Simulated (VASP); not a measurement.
# Sn (Im-3m) in VASP: further runs

Runs on Sn. Level: PBE. Tasks: single point.

Everything below comes from runs of VASP 6.6.1. Logs are shortened: lines on timing, memory, paths and dates and some standing lists are left out, and cuts for length are marked.

## Step 1: The cell of the first run

It takes space group Im-3m (No. 229, cubic). The conventional cell has a = 3.730 Å, b = 3.730 Å, c = 3.730 Å, α = 90.00°, β = 90.00°, γ = 90.00°. Sn (site symmetry m-3m) has 14 Sn at 3.23 to 3.73 Å within 4.2 Å.

This isn't the form of Sn at room conditions, which is tetragonal (white tin).

## Step 2: Single point, PBE (25.94 Å³/atom)

INCAR reads:

```
SYSTEM = Sn
PREC = Accurate
ENCUT = 520
EDIFF = 1E-6
ISMEAR = -1
SIGMA = 0.03
LREAL = .False.
LASPH = .True.
NELM = 80
ALGO = Normal
ISIF = 2
LWAVE = .False.
LCHARG = .True.
GGA = PE
LELF = .True.
LVHAR = .True.
NBANDS = 13
```

KPOINTS reads:

```
regular mesh
0
Gamma
  15 15 15
  0 0 0
```

POSCAR reads:

```
Sn
1.0
   -1.8648440022      1.8648440022      1.8648440022
    1.8648440022     -1.8648440022      1.8648440022
    1.8648440022      1.8648440022     -1.8648440022
Sn
1
Direct
    0.0000000000      0.0000000000      0.0000000000
```

Potentials or basis: VASP PAW PBE potentials, release 64 (Sn_d).

Command:

```bash
$ cat potpaw_PBE.64/Sn_d/POTCAR > POTCAR
$ mpirun -np 1 vasp_std > vasp.out
```

OUTCAR:

```text
SYSTEM = Sn
   PREC = Accurate
   ENCUT = 520
   EDIFF = 1E-6
   ISMEAR = -1
   LREAL = .False.
   LASPH = .True.
   NELM = 80
   ISIF = 2
   GGA = PE

 ion  position               nearest neighbor table
   1  0.000  0.000  0.000-

  LATTYP: Found a body centered cubic cell.
 ALAT       =     3.7296880044

  Lattice vectors:

 A1 = (  -1.8648440022,   1.8648440022,   1.8648440022)
 A2 = (   1.8648440022,  -1.8648440022,   1.8648440022)
 A3 = (   1.8648440022,   1.8648440022,  -1.8648440022)

Analysis of symmetry for initial positions (statically):
=====================================================================
 Subroutine PRICEL returns:
 Original cell was already a primitive cell.

 Routine SETGRP: Setting up the symmetry group for a
 body centered cubic supercell.

 Subroutine GETGRP returns: Found 48 space group operations
 (whereof 48 operations were pure point group operations)
 out of a pool of 48 trial point group operations.

The static configuration has the point symmetry O_h .

Analysis of symmetry for dynamics (positions and initial velocities):
=====================================================================
 Subroutine PRICEL returns:
 Original cell was already a primitive cell.

 Routine SETGRP: Setting up the symmetry group for a
 body centered cubic supercell.

 Subroutine GETGRP returns: Found 48 space group operations
 (whereof 48 operations were pure point group operations)
 out of a pool of 48 trial point group operations.

The dynamic configuration has the point symmetry O_h .

 Subroutine INISYM returns: Found 48 space group operations
 (whereof 48 operations are pure point group operations),
 and found     1 'primitive' translations

----------------------------------------------------------------------------------------

                                     Primitive cell

  volume of cell :      25.9410

  direct lattice vectors                    reciprocal lattice vectors
    -1.864844002  1.864844002  1.864844002     0.000000000  0.268118942  0.268118942
     1.864844002 -1.864844002  1.864844002     0.268118942  0.000000000  0.268118942
     1.864844002  1.864844002 -1.864844002     0.268118942  0.268118942  0.000000000

  length of vectors
     3.230004560  3.230004560  3.230004560     0.379177443  0.379177443  0.379177443

  position of ions in fractional coordinates (direct lattice)
     0.000000000  0.000000000  0.000000000

  ion indices of the primitive-cell ions
   primitive index   ion index
                 1           1

----------------------------------------------------------------------------------------

 KPOINTS: regular mesh

Automatic generation of k-mesh.
 Grid dimensions read from file:
 generate k-points for:   15   15   15

 Generating k-lattice:

  Cartesian coordinates                     Fractional coordinates (reciprocal lattice)
     0.000000000  0.017874596  0.017874596     0.066666667  0.000000000  0.000000000
     0.017874596  0.000000000  0.017874596     0.000000000  0.066666667  0.000000000
     0.017874596  0.017874596  0.000000000     0.000000000  0.000000000  0.066666667

  Length of vectors
     0.025278496  0.025278496  0.025278496

  Shift w.r.t. Gamma in fractional coordinates (k-lattice)
     0.000000000  0.000000000  0.000000000

 Subroutine IBZKPT returns following result:
 ===========================================

 Found    120 irreducible k-points:

 Following reciprocal coordinates:
            Coordinates               Weight
  0.000000  0.000000  0.000000      1.000000
  0.066667  0.000000  0.000000     12.000000
  0.133333  0.000000  0.000000     12.000000
  0.200000  0.000000  0.000000     12.000000
  0.266667  0.000000  0.000000     12.000000
  0.333333  0.000000  0.000000     12.000000
[... 16 lines left out ...]
  0.333333  0.200000 -0.000000     48.000000
  0.400000  0.200000  0.000000     24.000000
 [... further k-points ...]
   k-points           NKPTS =    120   k-points in BZ     NKDIM =    120   number of bands    NBANDS=     13
   number of dos      NEDOS =    301   number of ions     NIONS =      1
   total plane-waves  NPLWV =  13824
   dimension x,y,z NGX =    24 NGY =   24 NGZ =   24
   dimension x,y,z NGXF=    48 NGYF=   48 NGZF=   48
   ions per type =               1
   NGX,Y,Z   is equivalent  to a cutoff of  12.35, 12.35, 12.35 a.u.
   NGXF,Y,Z  is equivalent  to a cutoff of  24.71, 24.71, 24.71 a.u.
 SYSTEM =  Sn
   PREC   = accura    normal or accurate (medium, high low for compatibility)
   ISTART =      0    job   : 0-new  1-cont  2-samecut
   ICHARG =      2    charge: 1-file 2-atom 10-const
   ISPIN  =      1    spin polarized calculation?
   LNONCOLLINEAR =      F non collinear calculations
   LSORBIT =      F    spin-orbit coupling
   LASPH  =      T    aspherical Exc in radial PAW
   ENCUT  =  520.0 eV  38.22 Ry    6.18 a.u.   6.01  6.01  6.01*2*pi/ulx,y,z
   NELM   =     80;   NELMIN=  2; NELMDL= -5     # of ELM steps
   EDIFF  = 0.1E-05   stopping-criterion for ELM
   LREAL  =      F    real-space projection
   EDIFFG = 0.1E-04   stopping-criterion for IOM
   NSW    =      0    number of steps for IOM
   IBRION =     -1    ionic relax: 0-MD 1-quasi-New 2-CG
   NFREE  =      0    steps in history (QN), initial steepest desc. (CG)
   ISIF   =      2    stress and relaxation
   ISYM   =      2    0-nonsym 1-usesym 2-fastsym
   POTIM  = 0.5000    time-step for ionic-motion
   TEBEG  =    0.0;   TEEND  =   0.0 temperature during run
   PSTRESS=    0.0 pullay stress
   NELECT =      14.0000    total number of electrons
   NUPDOWN=      -1.0000    fix difference up-down
   EMIN   =  10.00;   EMAX   =-10.00  energy-range for DOS
   EFERMI =   0.00;   METHOD = LEGACY
   ISMEAR =    -1;   SIGMA  =   0.03  broadening in eV -4-tet -1-fermi 0-gaus
   EFERMI_NEDOS =   21; number of points for ismear=-14 and -15
   IALGO  =     38    algorithm
   IMIX   =      4    mixing-type and parameters
     AMIX     =   0.40;   BMIX     =  1.00
     AMIX_MAG =   1.60;   BMIX_MAG =  1.00
  volume/ion in A,a.u.               =      25.94       175.06
  Fermi-wavevector in a.u.,A,eV,Ry     =   1.332872  2.518762 24.171388  1.776547
  Thomas-Fermi vector in A             =   2.461773
   LORBIT       =      0    0 simple, 1 ext, 2 COOP (PROOUT), +10 PAW based schemes
   GGA     = PE    functional components
   LHFCALC =     F    Hartree Fock is set to
   AEXX    =    0.0000 exact exchange contribution
   IVDW    =     0    specifies the selected vdW correction
   LEPSILON=     F    determine dielectric tensor
   LRPA    =     F    only Hartree local field effects (RPA)
 non-spin polarized calculation
  energy-cutoff  :      520.00
  volume of cell :       25.94
 maximum number of plane-waves:       715
   NGX = 13   NGY = 13   NGZ = 13

 number of electron      13.9999992 magnetization

 Free energy of the ion-electron system (eV)
  ---------------------------------------------------
  ext. energy  EPLUGINS =         0.00000000
  ---------------------------------------------------
  free energy    TOTEN  =        -3.75611688 eV

  energy without entropy =       -3.75384018  energy(sigma->0) =       -3.75497853

 E-fermi :   8.6767     XC(G=0): -10.5900

 val. band max:        8.6684457105   @ k =  -0.2667   0.4667   0.0667
 cond. band min:       8.7306425037   @ k =   0.2667   0.0667   0.0000
 fundamental gap:      0.0621967931
 Fermi energy:         8.6766542383

 k-point     1 :       0.0000    0.0000    0.0000
  band No.  band energies     occupation
      1     -12.9339      2.00000
      2     -12.9339      2.00000
      3     -12.9339      2.00000
      4     -12.7748      2.00000
      5     -12.7748      2.00000
      6      -2.7670      2.00000
      7      17.0804      0.00000
      8      17.0804      0.00000
      9      17.0804      0.00000
     10      20.8779      0.00000
     11      20.8779      0.00000
     12      20.8779      0.00000
     13      21.7498      0.00000

 k-point     2 :       0.0667    0.0000    0.0000
  band No.  band energies     occupation
      1     -12.9362      2.00000
      2     -12.9306      2.00000
      3     -12.9231      2.00000
      4     -12.7775      2.00000
      5     -12.7751      2.00000
      6      -2.6662      2.00000
      7      16.1688      0.00000
      8      16.6518      0.00000
      9      16.9318      0.00000
     10      19.8710      0.00000
     11      20.1583      0.00000
     12      20.6742      0.00000
     13      22.3073      0.00000

 k-point     3 :       0.1333    0.0000    0.0000
  band No.  band energies     occupation
      1     -12.9428      2.00000
      2     -12.9220      2.00000
      3     -12.8926      2.00000
      4     -12.7843      2.00000
      5     -12.7760      2.00000
      6      -2.3632      2.00000
      7      14.1724      0.00000
      8      15.7407      0.00000
      9      16.5083      0.00000
     10      18.9518      0.00000
     11      19.2865      0.00000
     12      20.5660      0.00000
     13      22.6645      0.00000
[... 305 lines left out ...]
 k-point    23 :       0.3333    0.2000   -0.0000
  band No.  band energies     occupation
      1     -12.9572      2.00000
      2     -12.8812      2.00000
      3     -12.7978      2.00000
      4     -12.7876      2.00000
      5     -12.7192      2.00000
      6       2.0234      2.00000
      7       5.6264      2.00000
      8       8.8838      0.00201
      9      13.1596      0.00000
     10      18.6460      0.00000
     11      21.0678      0.00000
     12      22.7664      0.00000
     13      23.7873      0.00000

 k-point    24 :       0.4000    0.2000    0.0000
  band No.  band energies     occupation
      1     -12.9582      2.00000
      2     -12.8797      2.00000
      3     -12.7993      2.00000
      4     -12.7831      2.00000
      5     -12.7160      2.00000
      6       2.7385      2.00000
      7       4.7522      2.00000
      8       8.7439      0.19205
      9      13.0694      0.00000
     10      18.5769      0.00000
     11      21.8300      0.00000
     12      22.6941      0.00000
     13      22.9068      0.00000

 [... further k-points ...]

------------------------ aborting loop because EDIFF is reached ----------------------------------------

  FORCE on cell =-STRESS in cart. coord.  units (eV):
  Direction    XX          YY          ZZ          XY          YZ          ZX
  --------------------------------------------------------------------------------------
  -------------------------------------------------------------------------------------
  Total        0.5166952      0.5166952      0.5166952     -0.0000000     -0.0000000      0.0000000
  in kB       31.9122544     31.9122544     31.9122544     -0.0000000     -0.0000000      0.0000000
  external PRESSURE =      31.9122544 kB  Pullay stress =       0.0000000 kB

 VOLUME and BASIS-vectors are now :
 -----------------------------------------------------------------------------
  energy-cutoff  :      520.00
  volume of cell :       25.94
      direct lattice vectors                 reciprocal lattice vectors
    -1.864844002  1.864844002  1.864844002     0.000000000  0.268118942  0.268118942
     1.864844002 -1.864844002  1.864844002     0.268118942  0.000000000  0.268118942
     1.864844002  1.864844002 -1.864844002     0.268118942  0.268118942  0.000000000

 POSITION                                       TOTAL-FORCE (eV/Angst)
 -----------------------------------------------------------------------------------
      0.00000      0.00000      0.00000        -0.000000      0.000000      0.000000
 -----------------------------------------------------------------------------------
    total drift:                                0.000000      0.000000     -0.000000

  FREE ENERGIE OF THE ION-ELECTRON SYSTEM (eV)
  ---------------------------------------------------
  free  energy   TOTEN  =        -3.7561168845 eV

  energy  without entropy=       -3.7538401759  energy(sigma->0) =       -3.75497853
```

Wall time 14 s (1 thread of Intel Xeon Platinum 8259CL at 2.50GHz (Skylake/Cascade Lake), shared host); peak memory 0.16 GiB.

Results:

- Free energy: -3.7561 eV
- Pressure: 3.2 GPa
- Band gap on the k mesh: zero (bands 7 and 8 overlap by 11.03 eV)

Caveat: the cell stands under pressure; spin-orbit coupling is left out, which moves the levels of the heavy elements.

## Step 3: Single point, PBE (26.75 Å³/atom)

This run uses another cell than the first one, of 26.75 Å³/atom.

INCAR reads:

```
SYSTEM = Sn
PREC = Accurate
ENCUT = 520
EDIFF = 1E-6
ISMEAR = -1
SIGMA = 0.03
LREAL = .FALSE.
LASPH = .TRUE.
NELM = 80
ALGO = Normal
ISIF = 2
LWAVE = .FALSE.
LCHARG = .FALSE.
GGA = PE
NBANDS = 13
```

KPOINTS reads:

```
regular mesh
0
G
  15 15 15
  0 0 0
```

POSCAR reads:

```
Sn
1.0
   -1.8841413734      1.8841413734      1.8841413734
    1.8841413734     -1.8841413734      1.8841413734
    1.8841413734      1.8841413734     -1.8841413734
Sn
1
Direct
    0.0000000000      0.0000000000      0.0000000000
```

Potentials or basis: VASP PAW PBE potentials, release 64 (Sn_d).

Command:

```bash
$ cat potpaw_PBE.64/Sn_d/POTCAR > POTCAR
$ mpirun -np 1 vasp_std > vasp.out
```

OUTCAR:

```text
SYSTEM = Sn
   PREC = Accurate
   ENCUT = 520
   EDIFF = 1E-6
   ISMEAR = -1
   LREAL = .FALSE.
   LASPH = .TRUE.
   NELM = 80
   ISIF = 2
   GGA = PE

 ion  position               nearest neighbor table
   1  0.000  0.000  0.000-

  LATTYP: Found a body centered cubic cell.
 ALAT       =     3.7682827468

  Lattice vectors:

 A1 = (  -1.8841413734,   1.8841413734,   1.8841413734)
 A2 = (   1.8841413734,  -1.8841413734,   1.8841413734)
 A3 = (   1.8841413734,   1.8841413734,  -1.8841413734)

Analysis of symmetry for initial positions (statically):
=====================================================================
 Subroutine PRICEL returns:
 Original cell was already a primitive cell.

 Routine SETGRP: Setting up the symmetry group for a
 body centered cubic supercell.

 Subroutine GETGRP returns: Found 48 space group operations
 (whereof 48 operations were pure point group operations)
 out of a pool of 48 trial point group operations.

The static configuration has the point symmetry O_h .

Analysis of symmetry for dynamics (positions and initial velocities):
=====================================================================
 Subroutine PRICEL returns:
 Original cell was already a primitive cell.

 Routine SETGRP: Setting up the symmetry group for a
 body centered cubic supercell.

 Subroutine GETGRP returns: Found 48 space group operations
 (whereof 48 operations were pure point group operations)
 out of a pool of 48 trial point group operations.

The dynamic configuration has the point symmetry O_h .

 Subroutine INISYM returns: Found 48 space group operations
 (whereof 48 operations are pure point group operations),
 and found     1 'primitive' translations

----------------------------------------------------------------------------------------

[... 114 lines left out ...]
   LORBIT       =      0    0 simple, 1 ext, 2 COOP (PROOUT), +10 PAW based schemes
   GGA     = PE    functional components
   LHFCALC =     F    Hartree Fock is set to
   AEXX    =    0.0000 exact exchange contribution
   IVDW    =     0    specifies the selected vdW correction
   LEPSILON=     F    determine dielectric tensor
   LRPA    =     F    only Hartree local field effects (RPA)
 non-spin polarized calculation
  energy-cutoff  :      520.00
  volume of cell :       26.75
 maximum number of plane-waves:       730
   NGX = 13   NGY = 13   NGZ = 13

 number of electron      13.9999991 magnetization

 Free energy of the ion-electron system (eV)
  ---------------------------------------------------
  ext. energy  EPLUGINS =         0.00000000
  ---------------------------------------------------
  free energy    TOTEN  =        -3.76790339 eV

  energy without entropy =       -3.76524448  energy(sigma->0) =       -3.76657394

 E-fermi :   8.2979     XC(G=0): -10.4431

 val. band max:        8.2848677187   @ k =  -0.4000   0.4000   0.4000
 cond. band min:       8.3076787182   @ k =   0.2667   0.2000   0.0667
 fundamental gap:      0.0228109994
 Fermi energy:         8.2979451349

 k-point     1 :       0.0000    0.0000    0.0000
  band No.  band energies     occupation
      1     -13.2973      2.00000
      2     -13.2973      2.00000
      3     -13.2973      2.00000
      4     -13.1524      2.00000
      5     -13.1524      2.00000
      6      -2.9202      2.00000
      7      16.3985      0.00000
      8      16.3985      0.00000
      9      16.3985      0.00000
     10      20.4310      0.00000
     11      20.4310      0.00000
     12      20.4310      0.00000
     13      21.1302      0.00000
[... 354 lines left out ...]
  band No.  band energies     occupation
      1     -13.3185      2.00000
      2     -13.2463      2.00000
      3     -13.1747      2.00000
      4     -13.1600      2.00000
      5     -13.0986      2.00000
      6       2.3665      2.00000
      7       4.5072      2.00000
      8       8.3700      0.16619
      9      12.5937      0.00000
     10      17.9978      0.00000
     11      21.1483      0.00000
     12      22.1301      0.00000
     13      22.2994      0.00000

 [... further k-points ...]

------------------------ aborting loop because EDIFF is reached ----------------------------------------

  FORCE on cell =-STRESS in cart. coord.  units (eV):
  Direction    XX          YY          ZZ          XY          YZ          ZX
  --------------------------------------------------------------------------------------
  -------------------------------------------------------------------------------------
  Total        0.2412325      0.2412325      0.2412325      0.0000000      0.0000000      0.0000000
  in kB       14.4459463     14.4459463     14.4459463      0.0000000      0.0000000      0.0000000
  external PRESSURE =      14.4459463 kB  Pullay stress =       0.0000000 kB

 VOLUME and BASIS-vectors are now :
 -----------------------------------------------------------------------------
  energy-cutoff  :      520.00
  volume of cell :       26.75
      direct lattice vectors                 reciprocal lattice vectors
    -1.884141373  1.884141373  1.884141373     0.000000000  0.265372868  0.265372868
     1.884141373 -1.884141373  1.884141373     0.265372868  0.000000000  0.265372868
     1.884141373  1.884141373 -1.884141373     0.265372868  0.265372868  0.000000000

 POSITION                                       TOTAL-FORCE (eV/Angst)
 -----------------------------------------------------------------------------------
      0.00000      0.00000      0.00000         0.000000      0.000000     -0.000000
 -----------------------------------------------------------------------------------
    total drift:                               -0.000000      0.000000     -0.000000

  FREE ENERGIE OF THE ION-ELECTRON SYSTEM (eV)
  ---------------------------------------------------
  free  energy   TOTEN  =        -3.7679033920 eV

  energy  without entropy=       -3.7652444823  energy(sigma->0) =       -3.76657394
```

stdout:

```text
POSCAR found type information on POSCAR Sn
 POSCAR found :  1 types and       1 ions
 scaLAPACK will be used
 LDA part: xc-table for (Slater+PW92), standard interpolation
 POSCAR, INCAR and KPOINTS ok, starting setup
 FFT: planning ... GRIDC
 FFT: planning ... GRID_SOFT
 FFT: planning ... GRID
 WAVECAR not read
 entering main loop
```

It took 13 s on 1 thread of Intel Xeon Platinum 8259CL at 2.50GHz (Skylake/Cascade Lake), shared host; peak memory 0.16 GiB.

What came out:

```
Free energy            : -3.7679 eV
Pressure               : 1.4 GPa
Band gap on the k mesh : zero (bands 7 and 8 overlap by 10.63 eV)
```

Caveat: spin-orbit coupling is left out, which moves the levels of the heavy elements.

(Part 1 of 2 ends here.)
